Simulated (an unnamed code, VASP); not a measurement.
## InGaN2: VASP beside the unnamed code

File POSCAR:

```
InGaN2
1.0
    3.3764735077      0.0000000000      0.0000000000
   -1.6882367489      2.9241118283      0.0000000000
    0.0000000000      0.0000000000      5.5143527297
In Ga N
1 1 2
Direct
    0.0000000000      0.0000000000      0.9984020000
    0.6666666667      0.3333333333      0.4953560000
    0.6666666667      0.3333333333      0.1456170000
    0.0000000000      0.0000000000      0.6022240000
```

INCAR.step1

```
  PREC = Accurate
  ENCUT = 660
  ISMEAR = 1
  SIGMA = 0.0903
  LREAL = F
  LASPH = T
  NELM = 120
  NBANDS = 26
  GGA = PE
  ALGO = Normal
  EDIFF = 1E-5
  LWAVE = T
  LCHARG = F
  GGA_COMPAT = F
```

File INCAR.step2:

```
  PREC = Accurate
  ENCUT = 660
  EDIFF = 1E-6
  ISMEAR = 1
  SIGMA = 0.0903
  LREAL = F
  LASPH = T
  NELM = 120
  ALGO = Normal
  ISIF = 2
  LWAVE = F
  LCHARG = F
  METAGGA = R2SCAN
  LMIXTAU = T
  NBANDS = 26
  ISTART = 1
  GGA_COMPAT = F
```

KPOINTS

```
regular mesh
0
Gamma
  6 6 3
```

Input for the unnamed code:

```yaml
crystal:
  lattice:
    - [3.376473507747549, 0.0, 0.0]
    - [-1.6882367489073327, 2.9241118283007745, 0.0]
    - [0.0, 0.0, 5.514352729675397]
  atoms:
    - { symbol: In, position: [0.0, 0.0, 0.998402] }
    - { symbol: Ga, position: [0.6666666666666666, 0.3333333333333333, 0.495356] }
    - { symbol: "N", position: [0.6666666666666666, 0.3333333333333333, 0.145617] }
    - { symbol: "N", position: [0.0, 0.0, 0.602224] }
basis:
  ecutwfc: 600.0
kpoints:
  mp_grid:
    grid: [6, 6, 3]
hamiltonian:
  xc: r2scan
scf:
  n_extra_bands: 6
  convergence:
    dr2_threshold: 1.0e-06
  mixing:
    algorithm: anderson
    preconditioner: kerker_dos
  occupations:
    method: cold
    width: 0.15
output:
  stress: true
```

Alike in both runs: task single point; functional r2SCAN; k mesh 6 × 6 × 3; no spin polarisation.

|  | VASP | unnamed code |
| --- | --- | --- |
| version | VASP 6.6.1 | unnamed code |
| potentials or method | VASP PAW PBE potentials, release 64 (In_d, Ga_d, N), cutoff 660 eV | plane waves, PAW |
| occupations | methfessel-paxton of order 1, width 0.0903 eV | cold, width 0.15 eV |
| valence electrons in the cell | 36 | 36 |

```csv
,VASP,unnamed code,unnamed code less VASP
pressure (GPa),-1.2,-1.9,-0.64
"traceless stress, the component that is largest in VASP (GPa)",0.28,0.27,-0.006
```

VASP's potentials were made for PBE, not for r2SCAN. The unnamed code's warnings: stress scf threshold loose.
